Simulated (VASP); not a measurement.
Here is a VASP 6.6.1 calculation.

File INCAR:

```
SYSTEM = ZnCu2SnSe4
PREC = Accurate ; ENCUT = 520
EDIFF = 1E-7 ; ISMEAR = 0
SIGMA = 0.05 ; LREAL = .FALSE.
LASPH = .TRUE. ; NELM = 80
ALGO = Normal ; ISIF = 2
LWAVE = .FALSE. ; LCHARG = .FALSE.
GGA = PE ; NBANDS = 46
```

File KPOINTS:

```
regular mesh
0
G
  6 6 6
  0 0 0
```

File POSCAR:

```
ZnCu2SnSe4
1.0
    5.8844649721      0.0000000000      0.0000000000
    0.0000000000      5.8844649721      0.0000000000
   -2.9422324861     -2.9422324861      5.8524052861
Zn Cu Sn Se
1 2 1 4
Direct
    0.2500000000      0.7500000000      0.5000000000
    0.7500000000      0.2500000000      0.5000000000
    0.0000000000      0.0000000000      0.0000000000
    0.5000000000      0.5000000000      0.0000000000
    0.6365340000      0.6297540000      0.7400410000
    0.1035070000      0.1102870000      0.7400410000
    0.3702460000      0.8964930000      0.2599590000
    0.8897130000      0.3634660000      0.2599590000
```

Potentials or basis: VASP PAW PBE potentials, release 64 (Zn, Cu, Sn_d, Se).

Launch:

```console
$ cat potpaw_PBE.64/Zn/POTCAR potpaw_PBE.64/Cu/POTCAR potpaw_PBE.64/Sn_d/POTCAR potpaw_PBE.64/Se/POTCAR > POTCAR
$ mpirun -np 1 vasp_std > vasp.out
```

Q: Predict the band gap on the k mesh.

A: 0.05 eV.

Q: Estimate the pressure.

A: -2.7 GPa.

Q: What does it give for the largest force?

A: 0.067 eV/Å.

Forces in eV/Å, atoms in the order of the input:
```
Zn   0.000  0.000  0.000
Cu   0.000  0.000  0.000
Cu   0.000  0.000  0.000
Sn   0.000  0.000  0.000
Se   0.025 -0.059  0.021
Se  -0.025  0.059  0.021
Se   0.059  0.025 -0.021
Se  -0.059 -0.025 -0.021
```

Caveat: semilocal functionals underestimate gaps, and a narrow one can read as zero; spin-orbit coupling is left out, which moves the levels of the heavy elements. A k mesh can miss the band edges.

Run time: the PBE single point behind this (8 atoms in its input) took 8.9 min (wall time) on one MPI rank of Intel Xeon Platinum 8559C (Emerald Rapids). The host was shared with other jobs, which can slow a run.
